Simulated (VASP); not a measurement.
# SiSO in VASP: notebook

SiSO is run at these levels: r2SCAN; tasks: single point.

Program: VASP 6.6.1. These are calculated values, not measurements. Logs are shortened: lines on timing, memory, paths and dates and some standing lists are left out, and cuts for length are marked.

**1. The cell of the first run**

The cell holds a slab with vacuum, 3 atoms: a = 2.934 Å, b = 2.934 Å, c = 28.749 Å, α = 90.00°, β = 90.00°, γ = 120.00°.

**2. Single point, r2SCAN**

Input file POSCAR:

```
SiSO
1.0
    2.9344772862      0.0000000000      0.0000000000
   -1.4672386431      2.5413318767      0.0000000000
    0.0000000000      0.0000000000     28.7492293624
Si O S
1 1 1
Direct
    0.3333333333      0.6666666667      0.3184609592
    0.6666666667      0.3333333333      0.3537518450
    0.6666666667      0.3333333333      0.2669428045
```

Input file INCAR.step1:

```
ALGO     = Normal         # electronic algorithm
DIPOL    = 0.5 0.5 0.313
EDIFF    = 1E-4           # SCF threshold, eV
ENCUT    = 520            # plane-wave cutoff, eV
GGA      = PE             # functional
IDIPOL   = 3            
ISMEAR   = -1             # smearing method
LASPH    = True           # aspherical terms in the spheres
LCHARG   = False          # write CHGCAR
LDIPOL   = True         
LREAL    = False          # projectors in reciprocal space
LWAVE    = True           # write WAVECAR
NBANDS   = 15             # bands
NELM     = 80             # most SCF steps
PREC     = Accurate       # precision mode
SIGMA    = 0.02           # smearing width, eV
```

Input file INCAR.step2:

```
ALGO     = Normal         # electronic algorithm
DIPOL    = 0.5 0.5 0.313
EDIFF    = 1E-6           # SCF threshold, eV
ENCUT    = 520            # plane-wave cutoff, eV
IDIPOL   = 3            
ISIF     = 2              # what is computed and relaxed
ISMEAR   = -1             # smearing method
ISTART   = 1            
LASPH    = True           # aspherical terms in the spheres
LCHARG   = False          # write CHGCAR
LDIPOL   = True         
LMIXTAU  = True         
LREAL    = False          # projectors in reciprocal space
LWAVE    = False          # write WAVECAR
METAGGA  = R2SCAN         # meta-GGA
NBANDS   = 15             # bands
NELM     = 80             # most SCF steps
PREC     = Accurate       # precision mode
SIGMA    = 0.02           # smearing width, eV
```

Input file KPOINTS:

```
k-points
0
Gamma
  12 12 1
```

Potentials or basis: VASP PAW PBE potentials, release 64 (Si, O, S).

Started as:

```sh
> cat potpaw_PBE.64/Si/POTCAR potpaw_PBE.64/O/POTCAR potpaw_PBE.64/S/POTCAR > POTCAR
> cp INCAR.step1 INCAR
> mpirun -np 1 vasp_std > vasp.out
> cp INCAR.step2 INCAR
> mpirun -np 1 vasp_std > vasp.out
```

OUTCAR:

```text
EDIFF = 1E-6
   ENCUT = 520
   ISIF = 2
   ISMEAR = -1
   ISTART = 1
   LASPH = True
   LREAL = False
   METAGGA = R2SCAN
   NELM = 80
   PREC = Accurate

 ion  position               nearest neighbor table
   1  0.333  0.667  0.318-   2 1.97   2 1.97   2 1.97   3 2.25   3 2.25   3 2.25
   2  0.667  0.333  0.354-   1 1.97   1 1.97   1 1.97
   3  0.667  0.333  0.267-   1 2.25   1 2.25   1 2.25

  LATTYP: Found a hexagonal cell.
 ALAT       =     2.9344772862
 C/A-ratio  =     9.7970529530

  Lattice vectors:

 A1 = (   2.9344772862,   0.0000000000,   0.0000000000)
 A2 = (  -1.4672386431,   2.5413318767,   0.0000000000)
 A3 = (   0.0000000000,   0.0000000000,  28.7492293624)

Analysis of symmetry for initial positions (statically):
=====================================================================
 Subroutine PRICEL returns:
 Original cell was already a primitive cell.

 Routine SETGRP: Setting up the symmetry group for a
 hexagonal supercell.

 Subroutine GETGRP returns: Found  6 space group operations
 (whereof  6 operations were pure point group operations)
 out of a pool of 24 trial point group operations.

The static configuration has the point symmetry C_3v.

Analysis of symmetry for dynamics (positions and initial velocities):
=====================================================================
 Subroutine PRICEL returns:
 Original cell was already a primitive cell.

 Routine SETGRP: Setting up the symmetry group for a
 hexagonal supercell.

 Subroutine GETGRP returns: Found  6 space group operations
 (whereof  6 operations were pure point group operations)
 out of a pool of 24 trial point group operations.

The dynamic configuration has the point symmetry C_3v.

 Subroutine INISYM returns: Found  6 space group operations
 (whereof  6 operations are pure point group operations),
 and found     1 'primitive' translations

----------------------------------------------------------------------------------------

                                     Primitive cell

  volume of cell :     214.3968

  direct lattice vectors                    reciprocal lattice vectors
     2.934477286  0.000000000  0.000000000     0.340776194  0.196747227  0.000000000
    -1.467238643  2.541331877  0.000000000     0.000000000  0.393494454  0.000000000
     0.000000000  0.000000000 28.749229362     0.000000000  0.000000000  0.034783541

  length of vectors
     2.934477286  2.934477286 28.749229362     0.393494454  0.393494454  0.034783541

  position of ions in fractional coordinates (direct lattice)
     0.333333333  0.666666667  0.318460959
     0.666666667  0.333333333  0.353751845
     0.666666667  0.333333333  0.266942804

  ion indices of the primitive-cell ions
   primitive index   ion index
                 1           1
                 2           2
                 3           3

----------------------------------------------------------------------------------------

 KPOINTS: k-points

Automatic generation of k-mesh.
 Grid dimensions read from file:
 generate k-points for:   12   12    1

 Generating k-lattice:

  Cartesian coordinates                     Fractional coordinates (reciprocal lattice)
     0.028398016  0.016395602  0.000000000     0.083333333  0.000000000  0.000000000
     0.000000000  0.032791205  0.000000000     0.000000000  0.083333333  0.000000000
     0.000000000  0.000000000  0.034783541     0.000000000  0.000000000  1.000000000

  Length of vectors
     0.032791205  0.032791205  0.034783541

  Shift w.r.t. Gamma in fractional coordinates (k-lattice)
     0.000000000  0.000000000  0.000000000

 Subroutine IBZKPT returns following result:
 ===========================================

 Found     19 irreducible k-points:

 Following reciprocal coordinates:
            Coordinates               Weight
  0.000000  0.000000  0.000000      1.000000
  0.083333  0.000000  0.000000      6.000000
  0.166667  0.000000  0.000000      6.000000
  0.250000  0.000000  0.000000      6.000000
  0.333333  0.000000  0.000000      6.000000
  0.416667  0.000000  0.000000      6.000000
[... 11 lines left out ...]
  0.333333  0.250000  0.000000     12.000000
  0.333333  0.333333  0.000000      2.000000
   k-points           NKPTS =     19   k-points in BZ     NKDIM =     19   number of bands    NBANDS=     15
   number of dos      NEDOS =    301   number of ions     NIONS =      3
   total plane-waves  NPLWV = 124416
   dimension x,y,z NGX =    24 NGY =   24 NGZ =  216
   dimension x,y,z NGXF=    48 NGYF=   48 NGZF=  432
   ions per type =               1   1   1
   NGX,Y,Z   is equivalent  to a cutoff of  13.60, 13.60, 12.49 a.u.
   NGXF,Y,Z  is equivalent  to a cutoff of  27.19, 27.19, 24.98 a.u.
 SYSTEM =  unknown system
   PREC   = accura    normal or accurate (medium, high low for compatibility)
   ISTART =      1    job   : 0-new  1-cont  2-samecut
   ICHARG =      0    charge: 1-file 2-atom 10-const
   ISPIN  =      1    spin polarized calculation?
   LNONCOLLINEAR =      F non collinear calculations
   LSORBIT =      F    spin-orbit coupling
   LASPH  =      T    aspherical Exc in radial PAW
   ENCUT  =  520.0 eV  38.22 Ry    6.18 a.u.   5.46  5.46 53.45*2*pi/ulx,y,z
   NELM   =     80;   NELMIN=  2; NELMDL=  0     # of ELM steps
   EDIFF  = 0.1E-05   stopping-criterion for ELM
   LREAL  =      F    real-space projection
   EDIFFG = 0.1E-04   stopping-criterion for IOM
   NSW    =      0    number of steps for IOM
   IBRION =     -1    ionic relax: 0-MD 1-quasi-New 2-CG
   NFREE  =      0    steps in history (QN), initial steepest desc. (CG)
   ISIF   =      2    stress and relaxation
   ISYM   =      2    0-nonsym 1-usesym 2-fastsym
   POTIM  = 0.5000    time-step for ionic-motion
   TEBEG  =    0.0;   TEEND  =   0.0 temperature during run
   PSTRESS=    0.0 pullay stress
   NELECT =      16.0000    total number of electrons
   NUPDOWN=      -1.0000    fix difference up-down
   EMIN   =  10.00;   EMAX   =-10.00  energy-range for DOS
   EFERMI =   0.00;   METHOD = LEGACY
   ISMEAR =    -1;   SIGMA  =   0.02  broadening in eV -4-tet -1-fermi 0-gaus
   EFERMI_NEDOS =   21; number of points for ismear=-14 and -15
   IALGO  =     38    algorithm
   IMIX   =      4    mixing-type and parameters
     AMIX     =   0.40;   BMIX     =  1.00
     AMIX_MAG =   1.60;   BMIX_MAG =  1.00
  volume/ion in A,a.u.               =      71.47       482.27
  Fermi-wavevector in a.u.,A,eV,Ry     =   0.689248  1.302489  6.463618  0.475063
  Thomas-Fermi vector in A             =   1.770278
   LORBIT       =      0    0 simple, 1 ext, 2 COOP (PROOUT), +10 PAW based schemes
   METAGGA = R2SCAN    functional components
   LHFCALC =     F    Hartree Fock is set to
   AEXX    =    0.0000 exact exchange contribution
   IVDW    =     0    specifies the selected vdW correction
   LEPSILON=     F    determine dielectric tensor
   LRPA    =     F    only Hartree local field effects (RPA)
 non-spin polarized calculation
  energy-cutoff  :      520.00
  volume of cell :      214.40
 maximum number of plane-waves:      5903
 NGX is ok and might be reduce to    24
   NGX = 11   NGY = 11   NGZ =107

 number of electron      15.9999996 magnetization

 dipolmoment           0.000000      0.000000      0.039404 electrons x Angstroem

 Free energy of the ion-electron system (eV)
  ---------------------------------------------------
  ext. energy  EPLUGINS =         0.00000000
  ---------------------------------------------------
  free energy    TOTEN  =       -24.66543051 eV

  energy without entropy =      -24.66540659  energy(sigma->0) =      -24.66541855

 E-fermi :  -2.6521     XC(G=0):  -2.2655

 val. band max:       -2.7657401370   @ k =   0.0000   0.0000   0.0000
 cond. band min:      -2.5524068463   @ k =   0.0000   0.0000   0.0000
 fundamental gap:      0.2133332908
 Fermi energy:        -2.6521078305

 k-point     1 :       0.0000    0.0000    0.0000
  band No.  band energies     occupation
      1     -25.7722      2.00000
      2     -20.2459      2.00000
      3     -11.7200      2.00000
      4      -7.9885      2.00000
      5      -7.9885      2.00000
      6      -6.7517      2.00000
      7      -2.7657      1.99321
      8      -2.7657      1.99321
      9      -2.5524      0.01359
     10       1.7297      0.00000
     11       2.2163      0.00000
     12       2.8372      0.00000
     13       2.8372      0.00000
     14       2.8470      0.00000
     15       2.9408      0.00000

 k-point     2 :       0.0833    0.0000    0.0000
  band No.  band energies     occupation
      1     -25.6990      2.00000
      2     -20.1212      2.00000
      3     -11.6464      2.00000
      4      -8.4620      2.00000
      5      -8.0748      2.00000
      6      -6.6870      2.00000
      7      -3.6470      2.00000
      8      -3.0181      2.00000
      9      -2.0869      0.00000
     10       1.8858      0.00000
     11       2.3410      0.00000
     12       2.4177      0.00000
     13       3.0133      0.00000
     14       3.0991      0.00000
     15       3.1913      0.00000

 k-point     3 :       0.1667    0.0000    0.0000
  band No.  band energies     occupation
      1     -25.4921      2.00000
      2     -19.7521      2.00000
      3     -11.4947      2.00000
      4      -9.4587      2.00000
      5      -8.3014      2.00000
      6      -6.5980      2.00000
      7      -5.3245      2.00000
      8      -3.5832      2.00000
      9      -1.2891      0.00000
     10       1.4082      0.00000
     11       2.3862      0.00000
     12       2.8655      0.00000
     13       3.3888      0.00000
     14       3.5491      0.00000
     15       3.9089      0.00000
[... 253 lines left out ...]
 k-point    18 :       0.3333    0.2500    0.0000
  band No.  band energies     occupation
      1     -24.3810      2.00000
      2     -16.6985      2.00000
      3     -13.4591      2.00000
      4     -11.4083      2.00000
      5     -10.1235      2.00000
      6      -9.1122      2.00000
      7      -8.1754      2.00000
      8      -4.8802      2.00000
      9      -1.1169      0.00000
     10       0.0316      0.00000
     11       3.9733      0.00000
     12       5.1749      0.00000
     13       6.7983      0.00000
     14       7.4921      0.00000
     15       7.9796      0.00000

 k-point    19 :       0.3333    0.3333    0.0000
  band No.  band energies     occupation
      1     -24.3325      2.00000
      2     -16.4611      2.00000
      3     -13.3079      2.00000
      4     -11.9879      2.00000
      5      -9.9880      2.00000
      6      -9.0281      2.00000
      7      -8.7227      2.00000
      8      -4.7788      2.00000
      9      -0.7212      0.00000
     10      -0.5877      0.00000
     11       4.4252      0.00000
     12       5.9195      0.00000
     13       6.3437      0.00000
     14       8.4202      0.00000
     15       8.7626      0.00000

------------------------ aborting loop because EDIFF is reached ----------------------------------------

 vacuum level on the upper side and lower side of the slab       (xc-potential included)         0.471        -0.469

  FORCE on cell =-STRESS in cart. coord.  units (eV):
  Direction    XX          YY          ZZ          XY          YZ          ZX
  --------------------------------------------------------------------------------------
  -------------------------------------------------------------------------------------
  Total        0.0475116      0.0475116     -0.0673592      0.0000000      0.0000000     -0.0000000
  in kB        0.3550516      0.3550516     -0.5033723      0.0000000      0.0000000     -0.0000000
  external PRESSURE =       0.0689103 kB  Pullay stress =       0.0000000 kB

 VOLUME and BASIS-vectors are now :
 -----------------------------------------------------------------------------
  energy-cutoff  :      520.00
  volume of cell :      214.40
      direct lattice vectors                 reciprocal lattice vectors
     2.934477286  0.000000000  0.000000000     0.340776194  0.196747227  0.000000000
    -1.467238643  2.541331877  0.000000000     0.000000000  0.393494454  0.000000000
     0.000000000  0.000000000 28.749229362     0.000000000  0.000000000  0.034783541

 POSITION                                       TOTAL-FORCE (eV/Angst)
 -----------------------------------------------------------------------------------
     -0.00000      1.69422      9.15551        -0.000000      0.000000     -0.066922
      1.46724      0.84711     10.17009         0.000000     -0.000000      0.027304
      1.46724      0.84711      7.67440         0.000000      0.000000      0.039618
 -----------------------------------------------------------------------------------
    total drift:                               -0.000001      0.000001      0.002568

  FREE ENERGIE OF THE ION-ELECTRON SYSTEM (eV)
  ---------------------------------------------------
  free  energy   TOTEN  =       -24.6654305055 eV

  energy  without entropy=      -24.6654065943  energy(sigma->0) =      -24.66541855

 vacuum level on the upper side and lower side of the slab         2.847         1.884
```

Wall time 2.4 min (1 thread of Intel Xeon 6975P-C (Granite Rapids), shared host); peak memory 0.41 GiB.

Results:

- Free energy: -24.6654 eV
- Largest force: 0.067 eV/Å
- Band gap on the k mesh: 0.21 eV, direct

Forces in eV/Å, atoms in the order of the input:
```
Si   0.000  0.000 -0.067
O    0.000  0.000  0.027
S    0.000  0.000  0.040
```

Caveat: the PAW data sets were made with another functional, which shifts forces and pressure a little.

**3. Single point, r2SCAN**

POSCAR is that of step 2.

Input file INCAR.step1:

```
SYSTEM = SiSO
ALGO = Normal
DIPOL = 0.5 0.5 0.313
EDIFF = 1E-4
ENCUT = 520
GGA = PE
IDIPOL = 3
ISMEAR = -1
LASPH = .True.
LCHARG = .False.
LDIPOL = .True.
LREAL = .False.
LWAVE = .True.
NBANDS = 15
NELM = 60
PREC = Accurate
SIGMA = 0.02
```

Input file INCAR.step2:

```
SYSTEM = SiSO
ALGO = Normal
DIPOL = 0.5 0.5 0.313
EDIFF = 1E-6
ENCUT = 520
IDIPOL = 3
ISIF = 2
ISMEAR = -1
ISTART = 1
LASPH = .True.
LCHARG = .False.
LDIPOL = .True.
LMIXTAU = .True.
LREAL = .False.
LWAVE = .False.
METAGGA = R2SCAN
NBANDS = 15
NELM = 60
PREC = Accurate
SIGMA = 0.02
```

Input file KPOINTS:

```
k-points
0
Gamma
  12 12 1
  0 0 0
```

Potentials or basis: VASP PAW PBE potentials, release 64 (Si, O, S).

Started as:

```sh
> cat potpaw_PBE.64/Si/POTCAR potpaw_PBE.64/O/POTCAR potpaw_PBE.64/S/POTCAR > POTCAR
> cp INCAR.step1 INCAR
> mpirun -np 1 vasp_std > vasp.out
> cp INCAR.step2 INCAR
> mpirun -np 1 vasp_std > vasp.out
```

It took 2.4 min on 1 thread of Intel Xeon 6975P-C (Granite Rapids), shared host; peak memory 0.41 GiB.

It converged, with:

- Free energy: -24.6654 eV
- Largest force: 0.067 eV/Å
- Band gap on the k mesh: 0.21 eV, direct

Forces in eV/Å, atoms in the order of the input:
```
Si   0.000  0.000 -0.067
O    0.000  0.000  0.027
S    0.000  0.000  0.040
```

Levels at points of the mesh, in eV from the valence-band top:
```csv
k point,band 4,band 5,band 6,band 7,band 8,band 9,band 10,band 11,band 12,band 13
"(0.00, 0.00, 0.00)",-5.22,-5.22,-3.99,0.00,0.00,0.21,4.50,4.98,5.60,5.60
"(0.50, 0.00, 0.00)",-8.01,-6.62,-6.35,-2.43,-2.32,0.83,1.38,5.28,7.09,8.47
```

Caveat: the PAW data sets were made with another functional, which shifts forces and pressure a little.
